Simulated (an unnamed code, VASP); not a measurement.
# One calculation of ZnSeS, two programs

```
Zn Se S
1.0
     4.01132    0.00000    0.00000
    -1.85014    4.98623    0.00000
    -0.90140   -2.44450    7.64667
Zn Se S
2 2 2
Cartesian
  1.1420 -2.2187 7.3179
  2.3983 1.8112 3.3588
  -1.0299 2.2180 1.0367
  -0.2517 3.2528 4.9629
  -1.7340 4.3304 0.5996
  0.4740 1.1321 4.3897
```

Change from the starting cell: the structure that the rattled cell fell into.

Alike in both runs: functional PBE; k mesh 6 × 4 × 2; occupations gaussian, width 0.1 eV; no spin polarisation.

The unnamed code relaxed the structure, and its values are those at the end. VASP's run is a single point on that final structure, the one shown.

```csv
,VASP,unnamed code
version,VASP 6.6.1,unnamed code
potentials or method,"VASP PAW PBE potentials, release 64 (Zn, Se, S), cutoff 520 eV","scalar-relativistic, plane waves, PAW"
valence electrons in the cell,48,68
```

The unnamed code gave:

- gap on the k mesh at the Fermi level (eV): 0.88
- least direct gap on the mesh (eV): 1.05
- pressure (GPa): 0.1
- rms of the force components (eV/Å): 0.019

Q: What did VASP give for the same quantities?

A: gap on the k mesh at the Fermi level (eV): 0.89; least direct gap on the mesh (eV): 1.06; pressure (GPa): 0.2; rms of the force components (eV/Å): 0.011.

The functional is the same, so the differences come from potentials, cutoffs and numerics. VASP's potentials hold 48 valence electrons a cell and the unnamed code's 68, so a difference there can come from the potentials and not from the codes.

Cost of the runs:

|  | unnamed code | VASP |
| --- | --- | --- |
| wall time | 18 s | not given |
| run on | 1 thread | 1 core |
| processor | Intel Xeon Gold 6455B (Sapphire Rapids) | Intel Xeon 8259CL |
| launch command | `dft run input.yaml --threads 1 --pin off --max-ram 2560MiB --backend cpu --events-out ev --progress --plain --runs-dir out` | `mpirun -np 1 vasp_std > vasp.out` |

Each time is that of a single run on a shared host, so it is rough. The unnamed code's time covers its whole relaxation, of 2 steps. The unnamed code was a development build.
